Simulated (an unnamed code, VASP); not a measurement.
**Al4Cu in VASP and in the unnamed code**

```xyz
10
Lattice="-2.8366 2.8361 0.0010 2.8342 2.8336 -0.0010 1.4210 -1.4179 -9.5185" Properties=species:S:1:pos:R:3 pbc="T T T"
Al    2.8364    2.8335   -7.8294
Al    0.0012    2.8347   -7.8283
Al    1.4170    4.2518   -5.7617
Al    1.4182    1.4170   -5.7616
Al    0.0019    0.0002   -3.7568
Al    0.0007    2.8349   -3.7569
Al   -1.4180    1.4181   -1.6891
Al    1.4174    1.4169   -1.6902
Cu   -0.0001   -0.0001    0.0000
Cu   -0.0014    2.8346   -0.0001
```

Change from the starting cell: cell x2, atoms moved at random (sigma 0.15 Å) and cell strained at random (1.5 %), then relaxed without symmetry.

Alike in both runs: functional PBE; k mesh 6 × 6 × 6; occupations gaussian, width 0.2 eV; no spin polarisation.

The unnamed code relaxed the structure, and its values are those at the end. VASP's run is a single point on that final structure, the one shown.

|  | VASP | unnamed code |
| --- | --- | --- |
| version | VASP 6.6.1 | unnamed code |
| potentials or method | VASP PAW PBE potentials, release 64 (Al, Cu) | scalar-relativistic, plane waves, PAW |
| plane-wave cutoff (eV) | 520 | 420 |
| valence electrons in the cell | 46 | 62 |

```csv
,VASP,unnamed code,unnamed code less VASP
gap on the k mesh at the Fermi level (eV),none,none,-
pressure (GPa),0.2,0.0,-0.14
rms of the force components (eV/Å),0.012,0.004,-0.0075
```

A gap of «none» marks a metal or a gap that the smearing closes. VASP's potentials hold 46 valence electrons a cell and the unnamed code's 62, so a difference there can come from the potentials and not from the codes.

How long it took:

- unnamed code: 201 s of wall time on 1 thread of an Intel Xeon 6975P-C (Granite Rapids), started by `dft run input.yaml --threads 1 --pin off --max-ram 3072MiB --backend cpu --events-out ev --progress --plain --runs-dir out`.

Each time is that of a single run on a host shared with other jobs, which can slow it. The unnamed code's time covers its whole relaxation, of 6 steps. The unnamed code was a development build.
